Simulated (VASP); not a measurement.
# Li3H4Rh (P1) in VASP: notebook, part 2 of 2

VASP 6.6.1. The steps go on from the part before.

## (3) Single point, PBE

This run uses another cell than the first one, of 10.58 Å³/atom.

Contents of INCAR:

```
SYSTEM = Li3H4Rh
ALGO = Normal
EDIFF = 1E-6
ENCUT = 650
GGA = PE
GGA_COMPAT = .FALSE.
ISIF = 2
ISMEAR = 1
LASPH = .TRUE.
LCHARG = .FALSE.
LREAL = .FALSE.
LWAVE = .FALSE.
NBANDS = 24
NELM = 120
PREC = Accurate
SIGMA = 0.0689
```

Contents of KPOINTS:

```
k-points
0
G
  4 3 3
  0 0 0
```

Contents of POSCAR:

```
Li3H4Rh
1.0
   -0.0039060000      0.0016080000      4.1489910000
    3.1921160000     -3.1946140000      2.0702470000
    3.1940260000      3.1926170000     -2.0762660000
Li H Rh
3 4 1
Direct
    0.4033949268      0.4021738021      0.2248633017
    0.7710241366      0.8468932352      0.3988609278
    0.6318990141      0.5831215217      0.8009758400
    0.3645957082      0.7396798885      0.3780317079
    0.0656254874      0.6739178662      0.7795638889
    0.7234316864      0.1786073443      0.6679336245
    0.9365331450      0.3407483994      0.2008648898
    0.9796440632      0.0035501181      0.9873041425
```

Potentials or basis: VASP PAW PBE potentials, release 64 (Li_sv, H, Rh_pv).

On the command line:

```sh
$ cat potpaw_PBE.64/Li_sv/POTCAR potpaw_PBE.64/H/POTCAR potpaw_PBE.64/Rh_pv/POTCAR > POTCAR
$ mpirun -np 1 vasp_std > vasp.out
```

OUTCAR:

```text
SYSTEM = Li3H4Rh
   EDIFF = 1E-6
   ENCUT = 650
   GGA = PE
   ISIF = 2
   ISMEAR = 1
   LASPH = .TRUE.
   LREAL = .FALSE.
   NELM = 120
   PREC = Accurate

 ion  position               nearest neighbor table
   1  0.403  0.402  0.225-   4 1.69   8 2.92   8 2.94   8 2.96
   2  0.771  0.847  0.399-   8 2.75   8 2.85   8 2.90
   3  0.632  0.583  0.801-   8 2.75   8 2.83
   4  0.365  0.740  0.378-   1 1.69
   5  0.066  0.674  0.780-   8 1.76
   6  0.723  0.179  0.668-   8 1.65
   7  0.937  0.341  0.201-   8 1.80
[... 724 lines left out ...]
  Total       -2.5093162     -4.3513249     -2.5203414      0.0085020     -0.0937430      0.2069655
  in kB      -47.4999825    -82.3681997    -47.7086845      0.1609377     -1.7745029      3.9177439
  external PRESSURE =     -59.1922889 kB  Pullay stress =       0.0000000 kB

 VOLUME and BASIS-vectors are now :
 -----------------------------------------------------------------------------
  energy-cutoff  :      650.00
  volume of cell :       84.64
      direct lattice vectors                 reciprocal lattice vectors
    -0.003906000  0.001608000  4.148991000     0.000276026  0.156429587  0.240962089
     3.192116000 -3.194614000  2.070247000     0.156540330 -0.156474136  0.000208016
     3.194026000  3.192617000 -2.076266000     0.156638107  0.156571865  0.000086783

 POSITION                                       TOTAL-FORCE (eV/Angst)
 -----------------------------------------------------------------------------------
      2.00043     -0.56624      2.03941        -0.832468     -0.162725      0.060159
      3.97434     -1.43085      4.12411        -0.076488      0.067242      0.072208
      4.41726      0.69538      2.16591         0.327405     -0.082304     -0.118098
      3.56716     -1.15550      2.25913         0.181822     -1.370276     -0.388708
      4.64092      0.33605      0.04887         0.830880      0.021724     -0.149665
      2.70071      1.56304      1.98446         0.206708      0.213723     -0.063232
      1.72562     -0.44577      4.17405        -0.873335      0.057104     -0.162989
      3.16098      3.14232      2.02198         0.235476      1.255512      0.750325
 -----------------------------------------------------------------------------------
    total drift:                               -0.000128     -0.000219     -0.000176

  FREE ENERGIE OF THE ION-ELECTRON SYSTEM (eV)
  ---------------------------------------------------
  free  energy   TOTEN  =       -28.5715900503 eV

  energy  without entropy=      -28.5724149522  energy(sigma->0) =      -28.57186502
```

OSZICAR:

```text
N       E                     dE             d eps       ncg     rms          rms(c)
DAV:   1     0.221369822912E+03    0.22137E+03   -0.15708E+04   928   0.138E+03
DAV:   2    -0.124788563508E+02   -0.23385E+03   -0.22465E+03  1008   0.362E+02
DAV:   3    -0.287449717020E+02   -0.16266E+02   -0.16039E+02  1576   0.687E+01
DAV:   4    -0.299914914863E+02   -0.12465E+01   -0.12433E+01  1208   0.198E+01
DAV:   5    -0.300428664807E+02   -0.51375E-01   -0.51372E-01  1384   0.330E+00    0.104E+01
DAV:   6    -0.291101379448E+02    0.93273E+00   -0.58270E+00  1112   0.155E+01    0.445E+00
DAV:   7    -0.286708614082E+02    0.43928E+00   -0.16451E+00  1096   0.887E+00    0.268E+00
DAV:   8    -0.285642965840E+02    0.10656E+00   -0.24454E-01  1200   0.283E+00    0.574E-01
DAV:   9    -0.285699075099E+02   -0.56109E-02   -0.41868E-02  1240   0.127E+00    0.254E-01
DAV:  10    -0.285711857508E+02   -0.12782E-02   -0.36834E-03  1208   0.418E-01    0.815E-02
DAV:  11    -0.285715447452E+02   -0.35899E-03   -0.50362E-04  1128   0.167E-01    0.271E-02
DAV:  12    -0.285715855831E+02   -0.40838E-04   -0.86418E-05  1200   0.626E-02    0.116E-02
DAV:  13    -0.285715894645E+02   -0.38814E-05   -0.12146E-05  1128   0.258E-02    0.305E-03
DAV:  14    -0.285715900503E+02   -0.58575E-06   -0.10974E-06  1032   0.756E-03
   1 F= -.28571590E+02 E0= -.28571865E+02  d E =0.824902E-03
```

Run time: 54 s. Hardware: 1 thread of Intel Xeon 8481C, shared host; peak memory 0.26 GiB.

Results:

```
Free energy            : -28.5716 eV
Pressure               : -5.9 GPa
Largest force          : 1.481 eV/Å
Band gap on the k mesh : 0.51 eV
```

Forces on the atoms (eV/Å):
```
Li  -0.832 -0.163  0.060
Li  -0.076  0.067  0.072
Li   0.327 -0.082 -0.118
H    0.182 -1.370 -0.389
H    0.831  0.022 -0.150
H    0.207  0.214 -0.063
H   -0.873  0.057 -0.163
Rh   0.235  1.256  0.750
```

Caveat: the k points lie up to 0.46 Å⁻¹ apart; forces of over 1 eV/Å act on the atoms, so gaps and moduli don't describe the material at rest. A k mesh can miss the band edges.
